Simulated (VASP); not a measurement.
# C (I4_1/amd) in VASP: single point with r2SCAN

Aim: the single point of C with r2SCAN.

All numbers are computed with VASP 6.6.1; they aren't measurements. Logs are shortened: lines on timing, memory, paths and dates and some standing lists are left out, and cuts for length are marked.

### 1 The cell of the first run

It takes space group I4_1/amd (No. 141, tetragonal). The conventional cell has a = 2.580 Å, b = 2.580 Å, c = 3.382 Å, α = 90.00°, β = 90.00°, γ = 90.00°. C (site symmetry -4m2) has 4 C at 1.54 Å within 2.1 Å.

### 2 Single point, r2SCAN (strain +0.025 along x and y, -0.050 along z)

POSCAR reads:

```
C
1.0
    0.0000000000      1.8246452496      1.6911346216
    1.8246452496      0.0000000000      1.6911346216
    1.8246452496      1.8246452496      0.0000000000
C
2
Direct
    0.5000000000      0.5000000000      0.5000000000
    0.7500000000      0.7500000000      0.7500000000
```

INCAR.step1 reads:

```
SYSTEM = C
  ALGO = Normal
  EDIFF = 1E-5
  ENCUT = 1430
  GGA = PE
  GGA_COMPAT = .False.
  ISMEAR = 0
  LASPH = .True.
  LCHARG = .False.
  LREAL = .False.
  LWAVE = .True.
  NBANDS = 11
  NELM = 120
  PREC = Accurate
  SIGMA = 0.05
```

INCAR.step2 reads:

```
SYSTEM = C
  ALGO = Normal
  EDIFF = 1E-6
  ENCUT = 1430
  GGA_COMPAT = .False.
  ISIF = 2
  ISMEAR = 0
  ISTART = 1
  LASPH = .True.
  LCHARG = .True.
  LELF = .True.
  LMIXTAU = .True.
  LREAL = .False.
  LVHAR = .True.
  LWAVE = .False.
  METAGGA = R2SCAN
  NBANDS = 11
  NELM = 120
  PREC = Accurate
  SIGMA = 0.05
```

KPOINTS reads:

```
k-points
0
Gamma
  12 12 12
  0 0 0
```

Potentials or basis: VASP PAW PBE potentials, release 64 (C_h).

On the command line:

```
cat potpaw_PBE.64/C_h/POTCAR > POTCAR
cp INCAR.step1 INCAR
mpirun -np 1 vasp_std > vasp.out
cp INCAR.step2 INCAR
mpirun -np 1 vasp_std > vasp.out
```

OUTCAR:

```text
SYSTEM = C
   EDIFF = 1E-6
   ENCUT = 1430
   ISIF = 2
   ISMEAR = 0
   ISTART = 1
   LASPH = .True.
   LREAL = .False.
   METAGGA = R2SCAN
   NELM = 120
   PREC = Accurate

 ion  position               nearest neighbor table
   1  0.500  0.500  0.500-
   2  0.750  0.750  0.750-

  LATTYP: Found a body centered tetragonal cell.
 ALAT       =     2.5804380585
 C/A-ratio  =     1.3107345212

  Lattice vectors:

 A1 = (   0.0000000000,  -1.8246452496,  -1.6911346216)
 A2 = (   0.0000000000,   1.8246452496,  -1.6911346216)
 A3 = (   1.8246452496,   0.0000000000,   1.6911346216)

Analysis of symmetry for initial positions (statically):
=====================================================================
 Subroutine PRICEL returns:
 Original cell was already a primitive cell.

 Routine SETGRP: Setting up the symmetry group for a
 body centered tetragonal supercell.

 Subroutine GETGRP returns: Found 16 space group operations
 (whereof  8 operations were pure point group operations)
 out of a pool of 16 trial point group operations.

The static configuration has the point symmetry D_2d.
 The point group associated with its full space group is D_4h.

Analysis of symmetry for dynamics (positions and initial velocities):
=====================================================================
 Subroutine PRICEL returns:
 Original cell was already a primitive cell.

 Routine SETGRP: Setting up the symmetry group for a
 body centered tetragonal supercell.

 Subroutine GETGRP returns: Found 16 space group operations
 (whereof  8 operations were pure point group operations)
 out of a pool of 16 trial point group operations.

The dynamic configuration has the point symmetry D_2d.
 The point group associated with its full space group is D_4h.

 Subroutine INISYM returns: Found 16 space group operations
 (whereof  8 operations are pure point group operations),
 and found     1 'primitive' translations

----------------------------------------------------------------------------------------

                                     Primitive cell

  volume of cell :      11.2607

  direct lattice vectors                    reciprocal lattice vectors
     0.000000000  1.824645250  1.691134622    -0.274025869  0.274025869  0.295659490
     1.824645250  0.000000000  1.691134622     0.274025869 -0.274025869  0.295659490
     1.824645250  1.824645250  0.000000000     0.274025869  0.274025869 -0.295659490

  length of vectors
     2.487823666  2.487823666  2.580438059     0.487437060  0.487437060  0.487437060

  position of ions in fractional coordinates (direct lattice)
     0.500000000  0.500000000  0.500000000
     0.750000000  0.750000000  0.750000000

  ion indices of the primitive-cell ions
   primitive index   ion index
                 1           1
                 2           2

----------------------------------------------------------------------------------------

 KPOINTS: k-points

Automatic generation of k-mesh.
 Grid dimensions read from file:
 generate k-points for:   12   12   12

 Generating k-lattice:

  Cartesian coordinates                     Fractional coordinates (reciprocal lattice)
    -0.022835489  0.022835489  0.024638291     0.083333333  0.000000000  0.000000000
     0.022835489 -0.022835489  0.024638291     0.000000000  0.083333333  0.000000000
     0.022835489  0.022835489 -0.024638291    -0.000000000 -0.000000000  0.083333333

  Length of vectors
     0.040619755  0.040619755  0.040619755

  Shift w.r.t. Gamma in fractional coordinates (k-lattice)
     0.000000000  0.000000000  0.000000000

 Subroutine IBZKPT returns following result:
 ===========================================

 Found    163 irreducible k-points:

 Following reciprocal coordinates:
            Coordinates               Weight
  0.000000  0.000000  0.000000      1.000000
  0.083333 -0.000000  0.000000      8.000000
  0.166667  0.000000  0.000000      8.000000
  0.250000  0.000000  0.000000      8.000000
  0.333333 -0.000000  0.000000      8.000000
  0.416667 -0.000000  0.000000      8.000000
[... 16 lines left out ...]
  0.500000  0.166667  0.000000      8.000000
 -0.416667  0.166667  0.000000      8.000000
 [... further k-points ...]
   k-points           NKPTS =    163   k-points in BZ     NKDIM =    163   number of bands    NBANDS=     11
   number of dos      NEDOS =    301   number of ions     NIONS =      2
   total plane-waves  NPLWV =  32768
   dimension x,y,z NGX =    32 NGY =   32 NGZ =   32
   dimension x,y,z NGXF=    64 NGYF=   64 NGZF=   64
   ions per type =               2
   NGX,Y,Z   is equivalent  to a cutoff of  21.38, 21.38, 20.62 a.u.
   NGXF,Y,Z  is equivalent  to a cutoff of  42.77, 42.77, 41.23 a.u.
 SYSTEM =  C
   PREC   = accura    normal or accurate (medium, high low for compatibility)
   ISTART =      1    job   : 0-new  1-cont  2-samecut
   ICHARG =      0    charge: 1-file 2-atom 10-const
   ISPIN  =      1    spin polarized calculation?
   LNONCOLLINEAR =      F non collinear calculations
   LSORBIT =      F    spin-orbit coupling
   LASPH  =      T    aspherical Exc in radial PAW
   ENCUT  = 1430.0 eV 105.10 Ry   10.25 a.u.   7.67  7.67  7.96*2*pi/ulx,y,z
   NELM   =    120;   NELMIN=  2; NELMDL=  0     # of ELM steps
   EDIFF  = 0.1E-05   stopping-criterion for ELM
   LREAL  =      F    real-space projection
   EDIFFG = 0.1E-04   stopping-criterion for IOM
   NSW    =      0    number of steps for IOM
   IBRION =     -1    ionic relax: 0-MD 1-quasi-New 2-CG
   NFREE  =      0    steps in history (QN), initial steepest desc. (CG)
   ISIF   =      2    stress and relaxation
   ISYM   =      2    0-nonsym 1-usesym 2-fastsym
   POTIM  = 0.5000    time-step for ionic-motion
   TEBEG  =    0.0;   TEEND  =   0.0 temperature during run
   PSTRESS=    0.0 pullay stress
   NELECT =       8.0000    total number of electrons
   NUPDOWN=      -1.0000    fix difference up-down
   EMIN   =  10.00;   EMAX   =-10.00  energy-range for DOS
   EFERMI =   0.00;   METHOD = LEGACY
   ISMEAR =     0;   SIGMA  =   0.05  broadening in eV -4-tet -1-fermi 0-gaus
   EFERMI_NEDOS =   21; number of points for ismear=-14 and -15
   IALGO  =     38    algorithm
   IMIX   =      4    mixing-type and parameters
     AMIX     =   0.40;   BMIX     =  1.00
     AMIX_MAG =   1.60;   BMIX_MAG =  1.00
  volume/ion in A,a.u.               =       5.63        38.00
  Fermi-wavevector in a.u.,A,eV,Ry     =   1.460774  2.760463 29.032952  2.133862
  Thomas-Fermi vector in A             =   2.577184
   LORBIT       =      0    0 simple, 1 ext, 2 COOP (PROOUT), +10 PAW based schemes
   METAGGA = R2SCAN    functional components
   LHFCALC =     F    Hartree Fock is set to
   AEXX    =    0.0000 exact exchange contribution
   IVDW    =     0    specifies the selected vdW correction
   LEPSILON=     F    determine dielectric tensor
   LRPA    =     F    only Hartree local field effects (RPA)
 non-spin polarized calculation
 Gauss-broadening in eV      SIGMA  =   0.05
  energy-cutoff  :     1430.00
  volume of cell :       11.26
 maximum number of plane-waves:      1401
   NGX = 15   NGY = 15   NGZ = 15

 number of electron       8.0000000 magnetization

 Free energy of the ion-electron system (eV)
  ---------------------------------------------------
  ext. energy  EPLUGINS =         0.00000000
  ---------------------------------------------------
  free energy    TOTEN  =       -19.59509845 eV

  energy without entropy =      -19.59509845  energy(sigma->0) =      -19.59509845

 E-fermi :  12.1076     XC(G=0): -14.3163

 val. band max:       11.7725983321   @ k =   0.0000   0.0000   0.0000
 cond. band min:      14.2016460462   @ k =   0.3333   0.3333   0.0000
 fundamental gap:      2.4290477140
 Fermi energy:        12.1075750984

 k-point     1 :       0.0000    0.0000    0.0000
  band No.  band energies     occupation
      1     -11.7366      2.00000
      2      10.6614      2.00000
      3      10.6614      2.00000
      4      11.7726      2.00000
      5      16.3136      0.00000
      6      17.3304      0.00000
      7      17.3304      0.00000
      8      24.9755      0.00000
      9      31.6044      0.00000
     10      36.4796      0.00000
     11      38.6542      0.00000

 k-point     2 :       0.0833   -0.0000    0.0000
  band No.  band energies     occupation
      1     -11.5342      2.00000
      2       9.5931      2.00000
      3      10.2986      2.00000
      4      11.2148      2.00000
      5      16.7669      0.00000
      6      17.7526      0.00000
      7      18.0845      0.00000
      8      25.1796      0.00000
      9      31.9488      0.00000
     10      34.9569      0.00000
     11      36.5507      0.00000

 k-point     3 :       0.1667    0.0000    0.0000
  band No.  band energies     occupation
      1     -10.9295      2.00000
      2       7.0119      2.00000
      3       9.4941      2.00000
      4      10.4262      2.00000
      5      17.6395      0.00000
      6      18.6306      0.00000
      7      19.3494      0.00000
      8      25.7724      0.00000
      9      32.5975      0.00000
     10      33.7527      0.00000
     11      35.0703      0.00000
[... 267 lines left out ...]
 k-point    23 :       0.5000    0.1667    0.0000
  band No.  band energies     occupation
      1      -5.4812      2.00000
      2      -1.8652      2.00000
      3       6.1162      2.00000
      4       6.5668      2.00000
      5      17.5040      0.00000
      6      22.1873      0.00000
      7      23.5154      0.00000
      8      25.2651      0.00000
      9      32.9339      0.00000
     10      36.7985      0.00000
     11      39.1067      0.00000

 k-point    24 :      -0.4167    0.1667    0.0000
  band No.  band energies     occupation
      1      -5.4024      2.00000
      2      -1.9727      2.00000
      3       6.0237      2.00000
      4       6.4830      2.00000
      5      17.8692      0.00000
      6      21.7553      0.00000
      7      23.5857      0.00000
      8      27.0086      0.00000
      9      31.5320      0.00000
     10      36.4088      0.00000
     11      37.1356      0.00000

 [... further k-points ...]

------------------------ aborting loop because EDIFF is reached ----------------------------------------

  FORCE on cell =-STRESS in cart. coord.  units (eV):
  Direction    XX          YY          ZZ          XY          YZ          ZX
  --------------------------------------------------------------------------------------
  -------------------------------------------------------------------------------------
  Total       -1.6009352     -1.6009352      3.2912484      0.0000000      0.0000000     -0.0000000
  in kB     -227.7819371   -227.7819371    468.2806275      0.0000000      0.0000000     -0.0000000
  external PRESSURE =       4.2389178 kB  Pullay stress =       0.0000000 kB

 VOLUME and BASIS-vectors are now :
 -----------------------------------------------------------------------------
  energy-cutoff  :     1430.00
  volume of cell :       11.26
      direct lattice vectors                 reciprocal lattice vectors
     0.000000000  1.824645250  1.691134622    -0.274025869  0.274025869  0.295659490
     1.824645250  0.000000000  1.691134622     0.274025869 -0.274025869  0.295659490
     1.824645250  1.824645250  0.000000000     0.274025869  0.274025869 -0.295659490

 POSITION                                       TOTAL-FORCE (eV/Angst)
 -----------------------------------------------------------------------------------
      1.82465      1.82465      1.69113        -0.000000      0.000000     -0.000000
      2.73697      2.73697      2.53670         0.000000     -0.000000      0.000000
 -----------------------------------------------------------------------------------
    total drift:                               -0.000000     -0.000000      0.000000

  FREE ENERGIE OF THE ION-ELECTRON SYSTEM (eV)
  ---------------------------------------------------
  free  energy   TOTEN  =       -19.5950984531 eV

  energy  without entropy=      -19.5950984531  energy(sigma->0) =      -19.59509845
```

It took 3.1 min on 1 thread of AMD EPYC 7R13 (Zen 3), shared host; peak memory 0.19 GiB.

Results:

```
Free energy            : -19.5951 eV
Pressure               : 0.4 GPa
Band gap on the k mesh : 2.43 eV (least direct gap 4.54 eV)
```

Levels at points of the mesh, in eV from the valence-band top:
```csv
k point,band 2,band 3,band 4,band 5,band 6,band 7
"(0.00, 0.00, 0.00)",-1.11,-1.11,0.00,4.54,5.56,5.56
"(0.50, 0.00, 0.00)",-14.83,-4.39,-3.05,7.07,7.86,9.94
"(0.50, 0.50, 0.00)",-13.52,-8.17,-8.17,3.09,3.09,17.51
"(0.50, 0.00, 0.50)",-14.75,-6.98,-6.98,4.98,4.98,16.84
```

Caveat: the cell differs from its parent crystal (strain +0.025 along x and y, -0.050 along z); the stress differs along the axes, from -23 to 47 GPa; the PAW data sets were made with another functional, which shifts forces and pressure a little. A k mesh can miss the band edges.
